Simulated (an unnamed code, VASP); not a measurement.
**WS2 in VASP and in the unnamed code**

```xyz
6
Lattice="3.1542 0.0000 0.0000 -1.5771 2.7316 0.0000 0.0000 0.0000 12.2592" Properties=species:S:1:pos:R:3 pbc="T T T"
W     0.0000    1.8211    3.0648
W     1.5771    0.9105    9.1944
S     0.0000    1.8211    7.6183
S     1.5771    0.9105    1.4887
S     0.0000    1.8211   10.7705
S     1.5771    0.9105    4.6409
```

Alike in both runs: task single point; functional LDA; k mesh 12 × 12 × 4; occupations gaussian, width 0.05 eV; no spin polarisation.

|  | VASP | unnamed code |
| --- | --- | --- |
| version | VASP 6.6.1 | unnamed code |
| potentials or method | VASP PAW LDA potentials, release 64 (W_sv, S) | scalar-relativistic, plane waves, PAW |
| plane-wave cutoff (eV) | 520 | 420 |
| valence electrons in the cell | 52 | 52 |

The unnamed code gave:

| Property | Result |
| --- | --- |
| gap on the k mesh at the Fermi level (eV) | 0.87 |
| least direct gap on the mesh (eV) | 1.82 |
| pressure (GPa) | -4.5 |
| traceless stress, the component that is largest in VASP (GPa) | -0.33 |
| rms of the force components (eV/Å) | 0.220 |

**Question.** Estimate VASP's values.

**Answer.** gap on the k mesh at the Fermi level (eV): 0.88; least direct gap on the mesh (eV): 1.83; pressure (GPa): -4.1; traceless stress, the component that is largest in VASP (GPa): -0.32; rms of the force components (eV/Å): 0.200.

The unnamed code warns that its potentials were made for another functional, while VASP's fit it. LDA's correlation is that of Perdew and Zunger in VASP and of Perdew and Wang (1992) in the unnamed code. Atom by atom the forces differ by 0.020 eV/Å (rms over components).

Neither program's run includes spin-orbit coupling.

Cost of the runs:

- unnamed code: 7.3 s of wall time on 2 threads of an Arm Neoverse V1, started by `dft run input.yaml --threads 2 --pin off --max-ram 4096MiB --backend cpu --events-out ev --progress --plain --runs-dir out`.

Each time is that of a single run on a host shared with other jobs, which can slow it. A time includes anything else that the run computed. The unnamed code was a development build. These times show the scale of the cost.
